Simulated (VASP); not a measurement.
Set up this calculation in VASP 6.6.1, as the native input.

| Item | Value |
| --- | --- |
| Task | single point |
| Functional | PBE |
| Potentials or basis | VASP PAW PBE potentials, release 64 (W_sv, Bi_d) |
| Cutoff | 520 eV |
| k mesh | 12 × 12 × 12 |
| Occupations | fermi-dirac, width 0.1 eV |
| Spin | no spin polarisation |
| Dipole correction | no |
| Further INCAR settings | ALGO = Normal; EDIFF = 1e-06; NBANDS = 22 |

The structure of BiW (rocksalt type) lies in POSCAR:

```
BiW
1.0
    0.0000000000      2.6659866408      2.6659866408
    2.6659866408      0.0000000000      2.6659866408
    2.6659866408      2.6659866408      0.0000000000
W Bi
1 1
Direct
    0.0000000000      0.0000000000      0.0000000000
    0.5000000000      0.5000000000      0.5000000000
```

These files were run (other wordings do the same):

INCAR

```
PREC = Accurate
ENCUT = 520
EDIFF = 1E-6
ISMEAR = -1
SIGMA = 0.1
LREAL = F
LASPH = T
NELM = 60
ALGO = Normal
ISIF = 2
LWAVE = F
LCHARG = F
GGA = PE
NBANDS = 22
```

KPOINTS

```
regular mesh
0
Gamma
  12 12 12
```

Potentials or basis: VASP PAW PBE potentials, release 64 (W_sv, Bi_d).

Command:

```bash
$ cat potpaw_PBE.64/W_sv/POTCAR potpaw_PBE.64/Bi_d/POTCAR > POTCAR
$ mpirun -np 1 vasp_std > vasp.out
```

Results of the run:

| Item | Value |
| --- | --- |
| Pressure | 38.4 GPa |
| Band gap on the k mesh | zero (an odd number of electrons rules out a gap without spin polarisation) |

Caveat: the cell stands under pressure; spin-orbit coupling is left out, which moves the levels of the heavy elements.

Run time: 36 s on 1 thread of Intel(R) Xeon(R) Platinum 8259CL CPU @ 2.50GHz (Skylake/Cascade Lake) (shared host), peak memory 0.2 GiB.
